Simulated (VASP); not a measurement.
# Si5W (F-43m) in VASP: a series of runs

Si5W is run at these levels: PBE; tasks: single point, relaxation of cell and atoms.

Program: VASP 6.6.1. These are calculated values, not measurements. Logs are shortened: lines on timing, memory, paths and dates and some standing lists are left out, and cuts for length are marked.

## Step 1: The cell of the first run

Symmetry: F-43m, No. 216, cubic system. Conventional cell: a = 7.131 Å, b = 7.131 Å, c = 7.131 Å, α = 90.00°, β = 90.00°, γ = 90.00°. Si (site symmetry 3m) has 9 Si at 2.52 to 2.96 Å and 3 W at 2.96 Å within 3.3 Å. Within 3.9 Å of Si (site symmetry -43m) lie 12 Si at 2.96 Å and 4 W at 3.09 Å. W (site symmetry -43m) has 16 Si at 2.96 to 3.09 Å within 3.9 Å.

The cell was generated, and may not be a known phase.

## Step 2: Single point, PBE

Contents of INCAR:

```
SYSTEM = Si5W
PREC = Accurate
ENCUT = 500
EDIFF = 1E-6
ISMEAR = 0
SIGMA = 0.1
LREAL = .False.
LASPH = .True.
NELM = 120
ALGO = Normal
ISIF = 2
LWAVE = .False.
LCHARG = .True.
GGA = PE
LELF = .True.
LVHAR = .True.
NBANDS = 26
GGA_COMPAT = .False.
```

Contents of KPOINTS:

```
Automatic mesh
0
Gamma
  4 4 4
  0 0 0
```

Contents of POSCAR:

```
Si5W
1.0
    0.0000000000      3.5654081400      3.5654081400
    3.5654081400      0.0000000000      3.5654081400
    3.5654081400      3.5654081400      0.0000000000
Si W
5 1
Direct
    0.3750000000      0.3750000000      0.8750000000
    0.3750000000      0.8750000000      0.3750000000
    0.8750000000      0.3750000000      0.3750000000
    0.3750000000      0.3750000000      0.3750000000
    0.7500000000      0.7500000000      0.7500000000
    0.0000000000      0.0000000000      0.0000000000
```

Potentials or basis: VASP PAW PBE potentials, release 64 (Si, W_sv).

The run is started by

```console
> cat potpaw_PBE.64/Si/POTCAR potpaw_PBE.64/W_sv/POTCAR > POTCAR
> mpirun -np 1 vasp_std > vasp.out
```

OUTCAR:

```text
SYSTEM = Si5W
   PREC = Accurate
   ENCUT = 500
   EDIFF = 1E-6
   ISMEAR = 0
   LREAL = .False.
   LASPH = .True.
   NELM = 120
   ISIF = 2
   GGA = PE

 ion  position               nearest neighbor table
   1  0.375  0.375  0.875-   4 2.52   2 2.52   3 2.52   4 2.52   2 2.52   3 2.52   6 2.96   5 2.96
                             6 2.96   5 2.96   6 2.96   5 2.96
   2  0.375  0.875  0.375-   4 2.52   1 2.52   1 2.52   3 2.52   4 2.52   3 2.52   5 2.96   6 2.96
                             5 2.96   6 2.96   6 2.96   5 2.96
   3  0.875  0.375  0.375-   4 2.52   1 2.52   2 2.52   1 2.52   2 2.52   4 2.52   5 2.96   6 2.96
                             5 2.96   5 2.96   6 2.96   6 2.96
   4  0.375  0.375  0.375-   1 2.52   2 2.52   3 2.52   1 2.52   2 2.52   3 2.52   6 2.96   5 2.96
                             6 2.96   5 2.96   6 2.96   5 2.96
   5  0.750  0.750  0.750-   1 2.96   2 2.96   4 2.96   1 2.96   3 2.96   4 2.96   2 2.96   3 2.96
                             4 2.96   1 2.96   2 2.96   3 2.96   6 3.09   6 3.09   6 3.09   6 3.09
   6  0.000  0.000  0.000-   1 2.96   2 2.96   3 2.96   2 2.96   3 2.96   4 2.96   1 2.96   3 2.96
                             4 2.96   1 2.96   2 2.96   4 2.96   5 3.09   5 3.09   5 3.09   5 3.09

  LATTYP: Found a face centered cubic cell.
 ALAT       =     7.1308162800

  Lattice vectors:

 A1 = (   0.0000000000,   3.5654081400,   3.5654081400)
 A2 = (   3.5654081400,   0.0000000000,   3.5654081400)
 A3 = (   3.5654081400,   3.5654081400,   0.0000000000)

Analysis of symmetry for initial positions (statically):
=====================================================================
 Subroutine PRICEL returns:
 Original cell was already a primitive cell.

 Routine SETGRP: Setting up the symmetry group for a
 face centered cubic supercell.

 Subroutine GETGRP returns: Found 24 space group operations
 (whereof 24 operations were pure point group operations)
 out of a pool of 48 trial point group operations.

The static configuration has the point symmetry T_d .

Analysis of symmetry for dynamics (positions and initial velocities):
=====================================================================
 Subroutine PRICEL returns:
 Original cell was already a primitive cell.

 Routine SETGRP: Setting up the symmetry group for a
 face centered cubic supercell.

 Subroutine GETGRP returns: Found 24 space group operations
 (whereof 24 operations were pure point group operations)
 out of a pool of 48 trial point group operations.

The dynamic configuration has the point symmetry T_d .

[... 92 lines left out ...]
   NSW    =      0    number of steps for IOM
   IBRION =     -1    ionic relax: 0-MD 1-quasi-New 2-CG
   NFREE  =      0    steps in history (QN), initial steepest desc. (CG)
   ISIF   =      2    stress and relaxation
   ISYM   =      2    0-nonsym 1-usesym 2-fastsym
   POTIM  = 0.5000    time-step for ionic-motion
   TEBEG  =    0.0;   TEEND  =   0.0 temperature during run
   PSTRESS=    0.0 pullay stress
   NELECT =      34.0000    total number of electrons
   NUPDOWN=      -1.0000    fix difference up-down
   EMIN   =  10.00;   EMAX   =-10.00  energy-range for DOS
   EFERMI =   0.00;   METHOD = LEGACY
   ISMEAR =     0;   SIGMA  =   0.10  broadening in eV -4-tet -1-fermi 0-gaus
   EFERMI_NEDOS =   21; number of points for ismear=-14 and -15
   IALGO  =     38    algorithm
   IMIX   =      4    mixing-type and parameters
     AMIX     =   0.40;   BMIX     =  1.00
     AMIX_MAG =   1.60;   BMIX_MAG =  1.00
  volume/ion in A,a.u.               =      15.11       101.95
  Fermi-wavevector in a.u.,A,eV,Ry     =   1.180634  2.231074 18.965109  1.393896
  Thomas-Fermi vector in A             =   2.316922
   LORBIT       =      0    0 simple, 1 ext, 2 COOP (PROOUT), +10 PAW based schemes
   GGA     = PE    functional components
   LHFCALC =     F    Hartree Fock is set to
   AEXX    =    0.0000 exact exchange contribution
   IVDW    =     0    specifies the selected vdW correction
   LEPSILON=     F    determine dielectric tensor
   LRPA    =     F    only Hartree local field effects (RPA)
 non-spin polarized calculation
 Gauss-broadening in eV      SIGMA  =   0.10
  energy-cutoff  :      500.00
  volume of cell :       90.65
 maximum number of plane-waves:      2332
 NGX is ok and might be reduce to    40

 number of electron      33.9999998 magnetization

 Free energy of the ion-electron system (eV)
  ---------------------------------------------------
  ext. energy  EPLUGINS =         0.00000000
  ---------------------------------------------------
  free energy    TOTEN  =       -36.18503828 eV

  energy without entropy =      -36.17139025  energy(sigma->0) =      -36.17821426

 E-fermi :  10.3048     XC(G=0): -11.5057

 val. band max:       10.1459962042   @ k =  -0.2500   0.2500   0.0000
 cond. band min:      10.3408652165   @ k =   0.5000   0.5000   0.0000
 fundamental gap:      0.1948690124
 Fermi energy:        10.3047979406

 k-point     1 :       0.0000    0.0000    0.0000
  band No.  band energies     occupation
      1     -64.6932      2.00000
      2     -28.8217      2.00000
      3     -28.8217      2.00000
      4     -28.8217      2.00000
      5      -4.0119      2.00000
      6       2.6030      2.00000
[... 221 lines left out ...]
     25      13.5306      0.00000
     26      14.8482      0.00000

------------------------ aborting loop because EDIFF is reached ----------------------------------------

  FORCE on cell =-STRESS in cart. coord.  units (eV):
  Direction    XX          YY          ZZ          XY          YZ          ZX
  --------------------------------------------------------------------------------------
  -------------------------------------------------------------------------------------
  Total       -4.6056683     -4.6056683     -4.6056683      0.0000000      0.0000000      0.0000000
  in kB      -81.4039518    -81.4039518    -81.4039518      0.0000000      0.0000000      0.0000000
  external PRESSURE =     -81.4039518 kB  Pullay stress =       0.0000000 kB

 VOLUME and BASIS-vectors are now :
 -----------------------------------------------------------------------------
  energy-cutoff  :      500.00
  volume of cell :       90.65
      direct lattice vectors                 reciprocal lattice vectors
     0.000000000  3.565408140  3.565408140    -0.140236399  0.140236399  0.140236399
     3.565408140  0.000000000  3.565408140     0.140236399 -0.140236399  0.140236399
     3.565408140  3.565408140  0.000000000     0.140236399  0.140236399 -0.140236399

 POSITION                                       TOTAL-FORCE (eV/Angst)
 -----------------------------------------------------------------------------------
      4.45676      4.45676      2.67406         0.129385      0.129385     -0.129385
      4.45676      2.67406      4.45676         0.129385     -0.129385      0.129385
      2.67406      4.45676      4.45676        -0.129385      0.129385      0.129385
      2.67406      2.67406      2.67406        -0.129385     -0.129385     -0.129385
      5.34811      5.34811      5.34811         0.000000      0.000000      0.000000
      0.00000      0.00000      0.00000         0.000000      0.000000      0.000000
 -----------------------------------------------------------------------------------
    total drift:                                0.000000      0.000000      0.000000

  FREE ENERGIE OF THE ION-ELECTRON SYSTEM (eV)
  ---------------------------------------------------
  free  energy   TOTEN  =       -36.1850382837 eV

  energy  without entropy=      -36.1713902453  energy(sigma->0) =      -36.17821426
```

It took 17 s on 1 thread of Intel Xeon 8481C, shared host; peak memory 0.24 GiB.

Results:

| Item | Value |
| --- | --- |
| Free energy | -36.1850 eV |
| Pressure | -8.1 GPa |
| Band gap on the k mesh | zero (bands 17 and 18 overlap by 1.07 eV) |

Caveat: the k points lie up to 0.38 Å⁻¹ apart, too coarse for converged energies and pressures of a metal; spin-orbit coupling is left out, which moves the levels of the heavy elements.

## Step 3: Relaxation of cell and atoms, PBE

Contents of INCAR:

```
SYSTEM = Si5W
  ALGO = Normal
  EDIFF = 1E-7
  EDIFFG = -0.04
  ENCUT = 500
  GGA = PE
  GGA_COMPAT = .FALSE.
  IBRION = 2
  ISIF = 3
  ISMEAR = 0
  LASPH = .TRUE.
  LCHARG = .FALSE.
  LREAL = .FALSE.
  LWAVE = .FALSE.
  NELM = 120
  NELMIN = 4
  NSW = 90
  PREC = Accurate
  SIGMA = 0.1
```

Contents of KPOINTS:

```
k-points
0
G
  4 4 4
  0 0 0
```

POSCAR is that of step 2.

Potentials or basis: VASP PAW PBE potentials, release 64 (Si, W_sv).

The run is started by

```console
> cat potpaw_PBE.64/Si/POTCAR potpaw_PBE.64/W_sv/POTCAR > POTCAR
> mpirun -np 1 vasp_std > vasp.out
```

Run time: 1.7 min. Hardware: 1 thread of Intel Xeon 8481C, shared host; peak memory 0.24 GiB.

The run converged. Its results:

- Free energy: -36.3564 eV
- Relaxed volume: 14.05 Å³/atom
- Relaxed cell: a = 4.921 Å, b = 4.921 Å, c = 4.921 Å, α = 60.00°, β = 60.00°, γ = 60.00°
- Space group after relaxing (to 0.1 Å): F-43m (No. 216)
- Energy gained by relaxing: 28.6 meV/atom
- Ionic steps: 5
- Pressure after relaxing: 0.2 GPa
- Band gap on the k mesh: zero (bands 17 and 18 overlap by 1.27 eV)

Step by step:
```
step  energy change (eV)  largest force (eV/Å)  pressure (GPa)  volume (Å³)
   1              0.0000                0.2242           -8.14        90.65
   2             -0.1022                0.3038            6.28        80.94
   3             -0.1711                0.0783           -0.08        84.49
   4             -0.1710                0.0853            0.12        84.36
   5             -0.1714                0.0181            0.20        84.28
```

Final structure:
```yaml
crystal:
  lattice:
    - [0.00000, 3.47989, 3.47989]
    - [3.47989, 0.00000, 3.47989]
    - [3.47989, 3.47989, 0.00000]
  atoms:
    - { symbol: Si, position: [0.37475, 0.37475, 0.87575] }
    - { symbol: Si, position: [0.37475, 0.87575, 0.37475] }
    - { symbol: Si, position: [0.87575, 0.37475, 0.37475] }
    - { symbol: Si, position: [0.37475, 0.37475, 0.37475] }
    - { symbol: Si, position: [0.75000, 0.75000, 0.75000] }
    - { symbol: W, position: [0.00000, 0.00000, 0.00000] }
```

Levels at points of the mesh, in eV from the Fermi level:
```csv
k point,band 13,band 14,band 15,band 16,band 17,band 18,band 19,band 20,band 21
"(0.00, 0.00, 0.00)",-5.64,-4.73,-4.73,-1.17,-1.17,-1.17,1.26,1.54,1.54
"(0.50, 0.00, 0.00)",-3.24,-3.24,-1.40,-0.25,0.07,0.07,0.46,0.46,1.33
"(0.50, 0.50, 0.00)",-2.72,-2.21,-1.71,-0.50,0.10,0.13,0.13,1.29,1.29
```

Caveat: the k points lie up to 0.39 Å⁻¹ apart in the final cell, too coarse for converged energies and pressures of a metal; spin-orbit coupling is left out, which moves the levels of the heavy elements.

The gap in the log of VASP goes by the Fermi energy; the results here count the filled bands.